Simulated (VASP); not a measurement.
# GeS (Pnma) in VASP: single point with PBE

Aim: the single point of GeS with PBE.

Program: VASP 6.6.1. These are calculated values, not measurements. Logs are shortened: lines on timing, memory, paths and dates and some standing lists are left out, and cuts for length are marked.

**1. The cell of the first run**

It takes space group Pnma (No. 62, orthorhombic). Conventional cell: a = 10.784 Å, b = 3.668 Å, c = 4.454 Å, α = 90.00°, β = 90.00°, γ = 90.00°. Within 3.2 Å of Ge (site symmetry m) lie 3 S at 2.46 Å. S (site symmetry m) has 3 Ge at 2.46 Å within 3.2 Å.

**2. Single point, PBE**

Input file INCAR:

```
SYSTEM = GeS
PREC = Accurate
ENCUT = 500
EDIFF = 1E-6
ISMEAR = 0
SIGMA = 0.02
LREAL = .FALSE.
LASPH = .TRUE.
NELM = 120
ALGO = Normal
ISIF = 2
LWAVE = .FALSE.
LCHARG = .TRUE.
GGA = PE
LELF = .TRUE.
LVHAR = .TRUE.
NBANDS = 50
GGA_COMPAT = .FALSE.
```

Input file KPOINTS:

```
regular mesh
0
G
  4 8 6
  0 0 0
```

Input file POSCAR:

```
GeS
1.0
   10.7840524126      0.0000000000      0.0000000000
    0.0000000000      3.6675494227      0.0000000000
    0.0000000000      0.0000000000      4.4535250793
Ge S
4 4
Direct
    0.1260278994      0.2500000000      0.1342574101
    0.3739721006      0.7500000000      0.6342574101
    0.6260278994      0.2500000000      0.3657425899
    0.8739721006      0.7500000000      0.8657425899
    0.8470201931      0.2500000000      0.5033213889
    0.6529798069      0.7500000000      0.0033213889
    0.3470201931      0.2500000000      0.9966786111
    0.1529798069      0.7500000000      0.4966786111
```

Potentials or basis: VASP PAW PBE potentials, release 64 (Ge_d, S).

Command:

```console
> cat potpaw_PBE.64/Ge_d/POTCAR potpaw_PBE.64/S/POTCAR > POTCAR
> mpirun -np 1 vasp_std > vasp.out
```

OUTCAR:

```text
SYSTEM = GeS
   PREC = Accurate
   ENCUT = 500
   EDIFF = 1E-6
   ISMEAR = 0
   LREAL = .FALSE.
   LASPH = .TRUE.
   NELM = 120
   ISIF = 2
   GGA = PE

 ion  position               nearest neighbor table
   1  0.126  0.250  0.134-   8 2.46   8 2.46   7 2.46
   2  0.374  0.750  0.634-   7 2.46   7 2.46   8 2.46
   3  0.626  0.250  0.366-   6 2.46   6 2.46   5 2.46
   4  0.874  0.750  0.866-   5 2.46   5 2.46   6 2.46
   5  0.847  0.250  0.503-   4 2.46   4 2.46   3 2.46
   6  0.653  0.750  0.003-   3 2.46   3 2.46   4 2.46
   7  0.347  0.250  0.997-   2 2.46   2 2.46   1 2.46
   8  0.153  0.750  0.497-   1 2.46   1 2.46   2 2.46

  LATTYP: Found a simple orthorhombic cell.
 ALAT       =     3.6675494227
 B/A-ratio  =     1.2143054029
 C/A-ratio  =     2.9403972979

  Lattice vectors:

 A1 = (   0.0000000000,   3.6675494227,   0.0000000000)
 A2 = (   0.0000000000,   0.0000000000,   4.4535250793)
 A3 = (  10.7840524126,   0.0000000000,   0.0000000000)

Analysis of symmetry for initial positions (statically):
=====================================================================
 Subroutine PRICEL returns:
 Original cell was already a primitive cell.

 Routine SETGRP: Setting up the symmetry group for a
 simple orthorhombic supercell.

 Subroutine GETGRP returns: Found  8 space group operations
 (whereof  2 operations were pure point group operations)
 out of a pool of  8 trial point group operations.

The static configuration has the point symmetry S_2 .
 The point group associated with its full space group is D_2h.

Analysis of symmetry for dynamics (positions and initial velocities):
=====================================================================
 Subroutine PRICEL returns:
 Original cell was already a primitive cell.

 Routine SETGRP: Setting up the symmetry group for a
 simple orthorhombic supercell.

 Subroutine GETGRP returns: Found  8 space group operations
 (whereof  2 operations were pure point group operations)
 out of a pool of  8 trial point group operations.

The dynamic configuration has the point symmetry S_2 .
 The point group associated with its full space group is D_2h.

 Subroutine INISYM returns: Found  8 space group operations
 (whereof  2 operations are pure point group operations),
 and found     1 'primitive' translations

----------------------------------------------------------------------------------------

                                     Primitive cell

  volume of cell :     176.1416

[... 106 lines left out ...]
   ISIF   =      2    stress and relaxation
   ISYM   =      2    0-nonsym 1-usesym 2-fastsym
   POTIM  = 0.5000    time-step for ionic-motion
   TEBEG  =    0.0;   TEEND  =   0.0 temperature during run
   PSTRESS=    0.0 pullay stress
   NELECT =      80.0000    total number of electrons
   NUPDOWN=      -1.0000    fix difference up-down
   EMIN   =  10.00;   EMAX   =-10.00  energy-range for DOS
   EFERMI =   0.00;   METHOD = LEGACY
   ISMEAR =     0;   SIGMA  =   0.02  broadening in eV -4-tet -1-fermi 0-gaus
   EFERMI_NEDOS =   21; number of points for ismear=-14 and -15
   IALGO  =     38    algorithm
   IMIX   =      4    mixing-type and parameters
     AMIX     =   0.40;   BMIX     =  1.00
     AMIX_MAG =   1.60;   BMIX_MAG =  1.00
  volume/ion in A,a.u.               =      22.02       148.58
  Fermi-wavevector in a.u.,A,eV,Ry     =   1.258397  2.378025 21.545669  1.583562
  Thomas-Fermi vector in A             =   2.392008
   LORBIT       =      0    0 simple, 1 ext, 2 COOP (PROOUT), +10 PAW based schemes
   GGA     = PE    functional components
   LHFCALC =     F    Hartree Fock is set to
   AEXX    =    0.0000 exact exchange contribution
   IVDW    =     0    specifies the selected vdW correction
   LEPSILON=     F    determine dielectric tensor
   LRPA    =     F    only Hartree local field effects (RPA)
 non-spin polarized calculation
 Gauss-broadening in eV      SIGMA  =   0.02
  energy-cutoff  :      500.00
  volume of cell :      176.14
 maximum number of plane-waves:      4502
 NGX is ok and might be reduce to    80
   NGX = 39   NGY = 13   NGZ = 17

 number of electron      79.9999988 magnetization

 Free energy of the ion-electron system (eV)
  ---------------------------------------------------
  ext. energy  EPLUGINS =         0.00000000
  ---------------------------------------------------
  free energy    TOTEN  =       -36.64957991 eV

  energy without entropy =      -36.64957991  energy(sigma->0) =      -36.64957991

 E-fermi :   4.4115     XC(G=0):  -9.7503

 val. band max:        4.2825242472   @ k =   0.0000   0.0000   0.0000
 cond. band min:       5.5170349397   @ k =   0.0000   0.0000   0.0000
 fundamental gap:      1.2345106925
 Fermi energy:         4.4115385483

 k-point     1 :       0.0000    0.0000    0.0000
  band No.  band energies     occupation
      1     -20.1068      2.00000
      2     -20.1050      2.00000
      3     -20.1004      2.00000
      4     -20.0992      2.00000
      5     -20.0981      2.00000
      6     -20.0973      2.00000
[... 1261 lines left out ...]
     49       9.0469      0.00000
     50       9.0469      0.00000

 [... further k-points ...]

------------------------ aborting loop because EDIFF is reached ----------------------------------------

  FORCE on cell =-STRESS in cart. coord.  units (eV):
  Direction    XX          YY          ZZ          XY          YZ          ZX
  --------------------------------------------------------------------------------------
  -------------------------------------------------------------------------------------
  Total       -0.0740215     -0.1393567     -0.0695322      0.0000000     -0.0000000      0.0000000
  in kB       -0.6732970     -1.2675834     -0.6324622      0.0000000     -0.0000000      0.0000000
  external PRESSURE =      -0.8577809 kB  Pullay stress =       0.0000000 kB

 VOLUME and BASIS-vectors are now :
 -----------------------------------------------------------------------------
  energy-cutoff  :      500.00
  volume of cell :      176.14
      direct lattice vectors                 reciprocal lattice vectors
    10.784052413  0.000000000  0.000000000     0.092729520  0.000000000  0.000000000
     0.000000000  3.667549423  0.000000000     0.000000000  0.272661629  0.000000000
     0.000000000  0.000000000  4.453525079     0.000000000  0.000000000  0.224541230

 POSITION                                       TOTAL-FORCE (eV/Angst)
 -----------------------------------------------------------------------------------
      1.35909      0.91689      0.59792        -0.000396     -0.000000     -0.001543
      4.03293      2.75066      2.82468         0.000396     -0.000000     -0.001543
      6.75112      0.91689      1.62884        -0.000396      0.000000      0.001543
      9.42496      2.75066      3.85561         0.000396      0.000000      0.001543
      9.13431      0.91689      2.24155         0.004122      0.000000     -0.001715
      7.04177      2.75066      0.01479        -0.004122      0.000000     -0.001715
      3.74228      0.91689      4.43873         0.004122      0.000000      0.001715
      1.64974      2.75066      2.21197        -0.004122      0.000000      0.001715
 -----------------------------------------------------------------------------------
    total drift:                               -0.000000     -0.000000     -0.000000

  FREE ENERGIE OF THE ION-ELECTRON SYSTEM (eV)
  ---------------------------------------------------
  free  energy   TOTEN  =       -36.6495799099 eV

  energy  without entropy=      -36.6495799099  energy(sigma->0) =      -36.64957991
```

OSZICAR:

```text
N       E                     dE             d eps       ncg     rms          rms(c)
DAV:   1     0.918945672566E+03    0.91895E+03   -0.35439E+04  7632   0.341E+03
DAV:   2     0.150257327367E+03   -0.76869E+03   -0.73429E+03  6000   0.937E+02
DAV:   3    -0.218259771904E+02   -0.17208E+03   -0.16360E+03  6858   0.227E+02
DAV:   4    -0.369603658393E+02   -0.15134E+02   -0.14854E+02  7374   0.730E+01
DAV:   5    -0.374710002899E+02   -0.51063E+00   -0.50858E+00  7124   0.138E+01    0.126E+01
DAV:   6    -0.366521203238E+02    0.81888E+00   -0.16524E+00  8530   0.675E+00    0.827E+00
DAV:   7    -0.366568366861E+02   -0.47164E-02   -0.65314E-01  7870   0.281E+00    0.212E+00
DAV:   8    -0.366489987217E+02    0.78380E-02   -0.68992E-02  8240   0.187E+00    0.408E-01
DAV:   9    -0.366493805292E+02   -0.38181E-03   -0.10197E-02  7312   0.661E-01    0.156E-01
DAV:  10    -0.366495084951E+02   -0.12797E-03   -0.93633E-04  7136   0.149E-01    0.707E-02
DAV:  11    -0.366495819062E+02   -0.73411E-04   -0.11692E-04  7844   0.648E-02    0.312E-02
DAV:  12    -0.366495774081E+02    0.44981E-05   -0.34622E-05  6714   0.272E-02    0.116E-02
DAV:  13    -0.366495800333E+02   -0.26251E-05   -0.10397E-05  6118   0.211E-02    0.491E-03
DAV:  14    -0.366495799099E+02    0.12331E-06   -0.11805E-06  4228   0.815E-03
   1 F= -.36649580E+02 E0= -.36649580E+02  d E =-.498209E-22
```

stdout:

```text
POSCAR found type information on POSCAR GeS
 POSCAR found :  2 types and       8 ions
 scaLAPACK will be used
 LDA part: xc-table for (Slater+PW92), standard interpolation
 POSCAR, INCAR and KPOINTS ok, starting setup
 FFT: planning ... GRIDC
 FFT: planning ... GRID_SOFT
 FFT: planning ... GRID
 WAVECAR not read
 entering main loop
```

It took 4.7 min on 1 thread of AMD EPYC 7R13 (Zen 3), shared host; peak memory 0.46 GiB.

Results:

* Free energy: -36.6496 eV
* Pressure: -0.1 GPa
* Largest force: 0.004 eV/Å
* Band gap on the k mesh: 1.23 eV

Forces on the atoms (eV/Å):
```
Ge   0.000  0.000 -0.002
Ge   0.000  0.000 -0.002
Ge   0.000  0.000  0.002
Ge   0.000  0.000  0.002
S    0.004  0.000 -0.002
S   -0.004  0.000 -0.002
S    0.004  0.000  0.002
S   -0.004  0.000  0.002
```

Levels at points of the mesh, in eV from the valence-band top:
```
           k point  band 37  band 38  band 39  band 40  band 41  band 42  band 43  band 44
(0.00, 0.00, 0.00)    -1.59    -0.85    -0.79     0.00     1.23     2.55     2.73     2.94
(0.50, 0.00, 0.00)    -1.77    -1.77    -0.35    -0.35     2.36     2.36     2.58     2.58
(0.00, 0.50, 0.00)    -1.50    -1.50    -1.13    -1.13     1.45     1.45     1.64     1.64
(0.50, 0.50, 0.00)    -1.47    -1.47    -1.47    -1.47     1.76     1.76     1.76     1.76
(0.00, 0.00, 0.50)    -0.99    -0.99    -0.32    -0.32     1.75     1.75     2.48     2.48
(0.50, 0.00, 0.50)    -0.81    -0.81    -0.34    -0.34     1.76     1.76     2.36     2.36
(0.00, 0.50, 0.50)    -1.93    -1.93    -1.23    -1.23     3.11     3.11     3.19     3.19
(0.50, 0.50, 0.50)    -1.35    -1.35    -1.35    -1.35     2.90     2.90     2.90     2.90
```

A k mesh can miss the band edges.
